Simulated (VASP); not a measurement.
# Te2Pt in VASP: single point with PBE+D3(BJ)

Aim: the single point of Te2Pt with PBE+D3(BJ).

All numbers are computed with VASP 6.6.1; they aren't measurements. Logs are shortened: lines on timing, memory, paths and dates and some standing lists are left out, and cuts for length are marked.

### 1 The cell of the first run

The cell holds a slab with vacuum, 3 atoms: a = 4.049 Å, b = 4.049 Å, c = 28.000 Å, α = 90.00°, β = 90.00°, γ = 120.00°.

### 2 Single point, PBE+D3(BJ)

Input file INCAR:

```
SYSTEM = Te2Pt
  PREC = Accurate
  ENCUT = 400
  EDIFF = 1E-6
  ISMEAR = 0
  SIGMA = 0.04
  LREAL = .False.
  LASPH = .True.
  NELM = 120
  ALGO = Normal
  ISIF = 2
  LWAVE = .False.
  LCHARG = .True.
  LDIPOL = .True.
  IDIPOL = 3
  DIPOL = 0.5 0.5 0.322
  GGA = PE
  IVDW = 12
  LELF = .True.
  LVHAR = .True.
  LVACPOTAV = .True.
  NBANDS = 18
  GGA_COMPAT = .False.
  NELMDL = -8
```

Input file KPOINTS:

```
regular mesh
0
Gamma
  12 12 1
  0 0 0
```

Input file POSCAR:

```
Te2Pt
1.0
    4.0486776388      0.0000000000      0.0000000000
   -2.0243388194      3.5062576870      0.0000000000
    0.0000000000      0.0000000000     28.0000000000
Te Pt
2 1
Direct
    0.3333333333      0.6666666667      0.2732243012
    0.6666666667      0.3333333333      0.3708973132
    0.0000000000      0.0000000000      0.3222112595
```

Potentials or basis: VASP PAW PBE potentials, release 64 (Te, Pt).

Run with:

```console
> cat potpaw_PBE.64/Te/POTCAR potpaw_PBE.64/Pt/POTCAR > POTCAR
> mpirun -np 1 vasp_std > vasp.out
```

OUTCAR:

```text
SYSTEM = Te2Pt
   PREC = Accurate
   ENCUT = 400
   EDIFF = 1E-6
   ISMEAR = 0
   LREAL = .False.
   LASPH = .True.
   NELM = 120
   ISIF = 2
   GGA = PE
   IVDW = 12
   NELMDL = -8
 IVDW          = 12

 ion  position               nearest neighbor table
   1  0.333  0.667  0.273-   3 2.71   3 2.71   3 2.71   2 3.60   2 3.60   2 3.60
   2  0.667  0.333  0.371-   3 2.71   3 2.71   3 2.71   1 3.60   1 3.60   1 3.60
   3  0.000  0.000  0.322-   2 2.71   2 2.71   2 2.71   1 2.71   1 2.71   1 2.71

  LATTYP: Found a hexagonal cell.
 ALAT       =     4.0486776388
 C/A-ratio  =     6.9158383299

  Lattice vectors:

 A1 = (   4.0486776388,   0.0000000000,   0.0000000000)
 A2 = (  -2.0243388194,   3.5062576870,   0.0000000000)
 A3 = (   0.0000000000,   0.0000000000,  28.0000000000)

Analysis of symmetry for initial positions (statically):
=====================================================================
 Subroutine PRICEL returns:
 Original cell was already a primitive cell.

 Routine SETGRP: Setting up the symmetry group for a
 hexagonal supercell.

 Subroutine GETGRP returns: Found  6 space group operations
 (whereof  6 operations were pure point group operations)
 out of a pool of 24 trial point group operations.

The static configuration has the point symmetry C_3v.

Analysis of symmetry for dynamics (positions and initial velocities):
=====================================================================
 Subroutine PRICEL returns:
 Original cell was already a primitive cell.

 Routine SETGRP: Setting up the symmetry group for a
 hexagonal supercell.

 Subroutine GETGRP returns: Found  6 space group operations
 (whereof  6 operations were pure point group operations)
 out of a pool of 24 trial point group operations.

The dynamic configuration has the point symmetry C_3v.

 Subroutine INISYM returns: Found  6 space group operations
 (whereof  6 operations are pure point group operations),
 and found     1 'primitive' translations

----------------------------------------------------------------------------------------

                                     Primitive cell

  volume of cell :     397.4798

  direct lattice vectors                    reciprocal lattice vectors
     4.048677639  0.000000000  0.000000000     0.246994226  0.142602183  0.000000000
    -2.024338819  3.506257687  0.000000000     0.000000000  0.285204366  0.000000000
     0.000000000  0.000000000 28.000000000     0.000000000  0.000000000  0.035714286

  length of vectors
     4.048677639  4.048677639 28.000000000     0.285204366  0.285204366  0.035714286

  position of ions in fractional coordinates (direct lattice)
     0.333333333  0.666666667  0.273224301
     0.666666667  0.333333333  0.370897313
     0.000000000  0.000000000  0.322211260

  ion indices of the primitive-cell ions
   primitive index   ion index
                 1           1
                 2           2
                 3           3

----------------------------------------------------------------------------------------

 KPOINTS: regular mesh

Automatic generation of k-mesh.
 Grid dimensions read from file:
 generate k-points for:   12   12    1

 Generating k-lattice:

  Cartesian coordinates                     Fractional coordinates (reciprocal lattice)
     0.020582852  0.011883515  0.000000000     0.083333333 -0.000000000  0.000000000
     0.000000000  0.023767030  0.000000000     0.000000000  0.083333333  0.000000000
     0.000000000  0.000000000  0.035714286     0.000000000  0.000000000  1.000000000

  Length of vectors
     0.023767030  0.023767030  0.035714286

  Shift w.r.t. Gamma in fractional coordinates (k-lattice)
     0.000000000  0.000000000  0.000000000

 Subroutine IBZKPT returns following result:
 ===========================================

 Found     19 irreducible k-points:

 Following reciprocal coordinates:
            Coordinates               Weight
  0.000000  0.000000  0.000000      1.000000
  0.083333 -0.000000  0.000000      6.000000
  0.166667  0.000000  0.000000      6.000000
  0.250000  0.000000  0.000000      6.000000
  0.333333  0.000000  0.000000      6.000000
  0.416667  0.000000  0.000000      6.000000
[... 11 lines left out ...]
  0.333333  0.250000  0.000000     12.000000
  0.333333  0.333333  0.000000      2.000000
   k-points           NKPTS =     19   k-points in BZ     NKDIM =     19   number of bands    NBANDS=     18
   number of dos      NEDOS =    301   number of ions     NIONS =      3
   total plane-waves  NPLWV = 150528
   dimension x,y,z NGX =    28 NGY =   28 NGZ =  192
   dimension x,y,z NGXF=    56 NGYF=   56 NGZF=  384
   ions per type =               2   1
   NGX,Y,Z   is equivalent  to a cutoff of  11.50, 11.50, 11.40 a.u.
   NGXF,Y,Z  is equivalent  to a cutoff of  22.99, 22.99, 22.80 a.u.
 SYSTEM =  Te2Pt
   PREC   = accura    normal or accurate (medium, high low for compatibility)
   ISTART =      0    job   : 0-new  1-cont  2-samecut
   ICHARG =      2    charge: 1-file 2-atom 10-const
   ISPIN  =      1    spin polarized calculation?
   LNONCOLLINEAR =      F non collinear calculations
   LSORBIT =      F    spin-orbit coupling
   LASPH  =      T    aspherical Exc in radial PAW
   ENCUT  =  400.0 eV  29.40 Ry    5.42 a.u.   6.60  6.60 45.66*2*pi/ulx,y,z
   NELM   =    120;   NELMIN=  2; NELMDL= -8     # of ELM steps
   EDIFF  = 0.1E-05   stopping-criterion for ELM
   LREAL  =      F    real-space projection
[... 7 lines left out ...]
   TEBEG  =    0.0;   TEEND  =   0.0 temperature during run
   PSTRESS=    0.0 pullay stress
   NELECT =      22.0000    total number of electrons
   NUPDOWN=      -1.0000    fix difference up-down
   EMIN   =  10.00;   EMAX   =-10.00  energy-range for DOS
   EFERMI =   0.00;   METHOD = LEGACY
   ISMEAR =     0;   SIGMA  =   0.04  broadening in eV -4-tet -1-fermi 0-gaus
   EFERMI_NEDOS =   21; number of points for ismear=-14 and -15
   IALGO  =     38    algorithm
   IMIX   =      4    mixing-type and parameters
     AMIX     =   0.40;   BMIX     =  1.00
     AMIX_MAG =   1.60;   BMIX_MAG =  1.00
  volume/ion in A,a.u.               =     132.49       894.11
  Fermi-wavevector in a.u.,A,eV,Ry     =   0.623894  1.178988  5.295980  0.389244
  Thomas-Fermi vector in A             =   1.684260
   LORBIT       =      0    0 simple, 1 ext, 2 COOP (PROOUT), +10 PAW based schemes
   GGA     = PE    functional components
   LHFCALC =     F    Hartree Fock is set to
   AEXX    =    0.0000 exact exchange contribution
   IVDW    =    12    specifies the selected vdW correction
   LEPSILON=     F    determine dielectric tensor
   LRPA    =     F    only Hartree local field effects (RPA)
 non-spin polarized calculation
 Gauss-broadening in eV      SIGMA  =   0.04
  energy-cutoff  :      400.00
  volume of cell :      397.48
 maximum number of plane-waves:      7315
 NGX is ok and might be reduce to    28
   NGX = 13   NGY = 13   NGZ = 91

 dipolmoment           0.000000      0.000000     -0.000011 electrons x Angstroem

 number of electron      22.0000003 magnetization

 dipolmoment           0.000000      0.000000      0.000277 electrons x Angstroem

 Free energy of the ion-electron system (eV)
  ---------------------------------------------------
  ext. energy  EPLUGINS =         0.00000000
  ---------------------------------------------------
  free energy    TOTEN  =       -13.48313044 eV

  energy without entropy =      -13.48313044  energy(sigma->0) =      -13.48313044

 E-fermi :  -2.2686     XC(G=0):  -2.4981

 val. band max:       -2.4568962294   @ k =   0.0000   0.0000   0.0000
 cond. band min:      -1.6164924173   @ k =   0.2500   0.0000   0.0000
 fundamental gap:      0.8404038122
 Fermi energy:        -2.2686017511

 k-point     1 :       0.0000    0.0000    0.0000
  band No.  band energies     occupation
      1     -15.1830      2.00000
      2     -13.1563      2.00000
      3      -7.4530      2.00000
      4      -7.4530      2.00000
      5      -7.3524      2.00000
      6      -5.6686      2.00000
[... 10 lines left out ...]
     17       2.3947      0.00000
     18       2.8676      0.00000

 k-point     2 :       0.0833   -0.0000    0.0000
  band No.  band energies     occupation
      1     -15.1104      2.00000
      2     -13.1576      2.00000
      3      -7.4667      2.00000
      4      -7.4154      2.00000
      5      -7.2918      2.00000
      6      -5.7310      2.00000
[... 10 lines left out ...]
     17       2.4977      0.00000
     18       2.8921      0.00000

 k-point     3 :       0.1667    0.0000    0.0000
  band No.  band energies     occupation
      1     -14.8994      2.00000
      2     -13.1640      2.00000
      3      -7.4853      2.00000
      4      -7.3128      2.00000
      5      -7.1243      2.00000
      6      -5.9660      2.00000
[... 10 lines left out ...]
     17       2.7926      0.00000
     18       3.0971      0.00000

 k-point     4 :       0.2500    0.0000    0.0000
  band No.  band energies     occupation
      1     -14.5726      2.00000
      2     -13.1824      2.00000
      3      -7.4950      2.00000
      4      -7.1801      2.00000
      5      -6.9564      2.00000
      6      -6.3688      2.00000
[... 270 lines left out ...]
      4      -7.2629      2.00000
      5      -6.9418      2.00000
      6      -6.1666      2.00000
[... 10 lines left out ...]
     17       4.6680      0.00000
     18       4.7089      0.00000

 k-point    18 :       0.3333    0.2500    0.0000
  band No.  band energies     occupation
      1     -13.4580      2.00000
      2     -13.3213      2.00000
      3      -8.0477      2.00000
      4      -7.2545      2.00000
      5      -7.0298      2.00000
      6      -6.0654      2.00000
[... 10 lines left out ...]
     17       4.6587      0.00000
     18       5.0096      0.00000

 k-point    19 :       0.3333    0.3333    0.0000
  band No.  band energies     occupation
      1     -13.3584      2.00000
      2     -13.3470      2.00000
      3      -7.9653      2.00000
      4      -7.2815      2.00000
      5      -7.2768      2.00000
      6      -6.0229      2.00000
[... 10 lines left out ...]
     17       4.8118      0.00000
     18       4.8696      0.00000

------------------------ aborting loop because EDIFF is reached ----------------------------------------

 Edisp (eV)   -1.00378

 E8    (eV) :    -0.4905

  FORCE on cell =-STRESS in cart. coord.  units (eV):
  Direction    XX          YY          ZZ          XY          YZ          ZX
  --------------------------------------------------------------------------------------
  -------------------------------------------------------------------------------------
  Total      -1.41665    -1.41665    -0.01355    -0.00000     0.00000     0.00000
  in kB      -5.71031    -5.71031    -0.05460    -0.00000     0.00000     0.00000
  external pressure =       -3.83 kB  Pullay stress =        0.00 kB

 VOLUME and BASIS-vectors are now :
 -----------------------------------------------------------------------------
  energy-cutoff  :      400.00
  volume of cell :      397.48
      direct lattice vectors                 reciprocal lattice vectors
     4.048677639  0.000000000  0.000000000     0.246994226  0.142602183  0.000000000
    -2.024338819  3.506257687  0.000000000     0.000000000  0.285204366  0.000000000
     0.000000000  0.000000000 28.000000000     0.000000000  0.000000000  0.035714286

 POSITION                                       TOTAL-FORCE (eV/Angst)
 -----------------------------------------------------------------------------------
     -0.00000      2.33751      7.65028         0.000000      0.000000      0.023192
      2.02434      1.16875     10.38512        -0.000000      0.000000      0.029145
      0.00000      0.00000      9.02192         0.000000     -0.000000     -0.052337
 -----------------------------------------------------------------------------------
    total drift:                               -0.000000      0.000000      0.000039

  FREE ENERGIE OF THE ION-ELECTRON SYSTEM (eV)
  ---------------------------------------------------
  free  energy   TOTEN  =       -14.4869150803 eV

  energy  without entropy=      -14.4869150803  energy(sigma->0) =      -14.48691508

 vacuum level on the upper side and lower side of the slab         2.398         2.395
```

Run time: 3.1 min. Hardware: 1 thread of Intel Xeon 8481C, shared host; peak memory 0.44 GiB.

Results:

```
Free energy                : -14.4869 eV
Largest force              : 0.052 eV/Å
Band gap on the k mesh     : 0.84 eV (least direct gap 1.09 eV)
Dispersion energy per atom : -0.335 eV
```

Forces on the atoms (eV/Å):
```
Te   0.000  0.000  0.023
Te   0.000  0.000  0.029
Pt   0.000  0.000 -0.052
```

Caveat: spin-orbit coupling is left out, which moves the levels of the heavy elements.
